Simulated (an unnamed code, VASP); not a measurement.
## One calculation of AgCl, two programs

POSCAR

```
AgCl
1.0
    0.0000000000      2.7731500000      2.7731500000
    2.7731500000      0.0000000000      2.7731500000
    2.7731500000      2.7731500000      0.0000000000
Ag Cl
1 1
Direct
    0.5000000000      0.5000000000      0.5000000000
    0.0000000000      0.0000000000      0.0000000000
```

File INCAR.step1:

```
PREC = Accurate
ENCUT = 520
ISMEAR = -1
SIGMA = 0.01
LREAL = False
LASPH = True
NELM = 80
NBANDS = 16
GGA = PE
ALGO = Normal
EDIFF = 1E-4
LWAVE = True
LCHARG = False
```

Contents of INCAR.step2:

```
PREC = Accurate
ENCUT = 520
EDIFF = 1E-8
ISMEAR = -1
SIGMA = 0.01
LREAL = False
LASPH = True
NELM = 80
ALGO = Normal
ISIF = 2
LWAVE = False
LCHARG = False
METAGGA = R2SCAN
LMIXTAU = True
LEFG = True
NBANDS = 16
ISTART = 1
```

The input KPOINTS:

```
Automatic mesh
0
Gamma
  9 9 9
```

Input for the unnamed code:

```yaml
crystal:
  lattice:
    - [0.0, 2.77315, 2.77315]
    - [2.77315, 0.0, 2.77315]
    - [2.77315, 2.77315, 0.0]
  atoms:
    - { symbol: Ag, position: [0.5, 0.5, 0.5] }
    - { symbol: Cl, position: [0.0, 0.0, 0.0] }
kpoints:
  mp_grid: { grid: [9, 9, 9] }
  band_path:
    path:
      - [0.0, 0.0, 0.0]
      - [0.5, 0.0, 0.5]
      - [0.625, 0.25, 0.625]
      - [0.375, 0.375, 0.75]
      - [0.0, 0.0, 0.0]
      - [0.5, 0.5, 0.5]
      - [0.5, 0.25, 0.75]
      - [0.5, 0.0, 0.5]
    npoints: 5
scf:
  occupations: { method: fermi_dirac, width: 0.01 }
hamiltonian:
  xc: r2scan
  pseudopotentials: { kind: paw }
output:
  forces: true
  stress: true
  eigenvalues: true
  efg: { contact_densities: true }
```

Alike in both runs: task electric field gradients; functional r2SCAN; k mesh 9 × 9 × 9; occupations fermi-dirac, width 0.01 eV; no spin polarisation.

```csv
,VASP,unnamed code
version,VASP 6.6.1,unnamed code
potentials or method,"VASP PAW PBE potentials, release 64 (Ag, Cl)","PAW with the unnamed code's default frozen-core files, scalar-relativistic"
plane-wave cutoff (eV),520,500
valence electrons in the cell,18,26
```

```tsv
	VASP	unnamed code	unnamed code less VASP
gap on the k mesh at the Fermi level (eV)	1.47	1.52	+0.052
pressure (GPa)	-0.1	0.0	+0.08
```

VASP's potentials were made for PBE, not for r2SCAN. VASP's potentials hold 18 valence electrons a cell and the unnamed code's 26, so a difference there can come from the potentials and not from the codes.

Time and hardware:

|  | unnamed code | VASP |
| --- | --- | --- |
| wall time | 4.5 s | not given |
| run on | 1 thread | 1 core |
| processor | not recorded | Intel Xeon Platinum 8488C (Sapphire Rapids) |
| launch command | `dft run input.yaml --threads 1 --pin off --max-ram 2048MiB --backend cpu --events-out ev --progress --plain --runs-dir out` | `mpirun -np 1 vasp_std > vasp.out` |

Each run was timed once on a host shared with other jobs, which can slow it. A run may also have computed things that aren't shown. The unnamed code was a development build.
